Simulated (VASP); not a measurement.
Wanted: the native input for a VASP 6.6.1 run.

* Task: single point
* Functional: PBEsol
* Potentials or basis: VASP PAW PBE potentials, release 64 (Co, Pt, O)
* Cutoff: 520 eV
* k mesh: 18 × 18 × 18
* Occupations: gaussian, width 0.1 eV
* Spin: no spin polarisation
* Dipole correction: no
* Further INCAR settings: ALGO = Normal; EDIFF = 1e-06; NBANDS = 24

The structure of CoPtO2 lies in POSCAR:

```
CoPtO2
1.0
    1.3695365095      0.7907022724      5.8365866106
   -1.3695365095      0.7907022724      5.8365866106
    0.0000000000     -1.5814045449      5.8365866106
Co Pt O
1 1 2
Direct
    0.5000000000      0.5000000000      0.5000000000
    0.0000000000      0.0000000000      0.0000000000
    0.8883951724      0.8883951724      0.8883951724
    0.1116048276      0.1116048276      0.1116048276
```

One way to write it, as run:

INCAR

```
SYSTEM = CoPtO2
PREC = Accurate ; ENCUT = 520
EDIFF = 1E-6 ; ISMEAR = 0
SIGMA = 0.1 ; LREAL = .False.
LASPH = .True. ; NELM = 60
ALGO = Normal ; ISIF = 2
LWAVE = .False. ; LCHARG = .True.
GGA = PS ; LELF = .True.
LVHAR = .True. ; NBANDS = 24
```

KPOINTS

```
Automatic mesh
0
Gamma
  18 18 18
  0 0 0
```

Potentials or basis: VASP PAW PBE potentials, release 64 (Co, Pt, O).

The run is started by

```console
$ cat potpaw_PBE.64/Co/POTCAR potpaw_PBE.64/Pt/POTCAR potpaw_PBE.64/O/POTCAR > POTCAR
$ mpirun -np 1 vasp_std > vasp.out
```

It gave:

```yaml
Pressure: 18.9 GPa
Largest_force: 0.013 eV/Å
Band_gap_on_the_k_mesh: zero (an odd number of electrons rules out a gap without spin polarisation)
```

Caveat: the cell stands under pressure; the PAW data sets were made with another functional, which shifts forces and pressure a little; spin-orbit coupling is left out, which moves the levels of the heavy elements; an odd number of electrons without spin polarisation forces a metal; a magnetic or distorted state may lie lower; the run has no spin polarisation; semilocal functionals often make such compounds metallic where correlation or magnetic order opens a gap, which also shifts bond lengths.

Run time: 23 min on 1 thread of AMD EPYC 9R45 96-Core Processor (Zen 5), with other jobs on the host, peak memory 0.73 GiB.
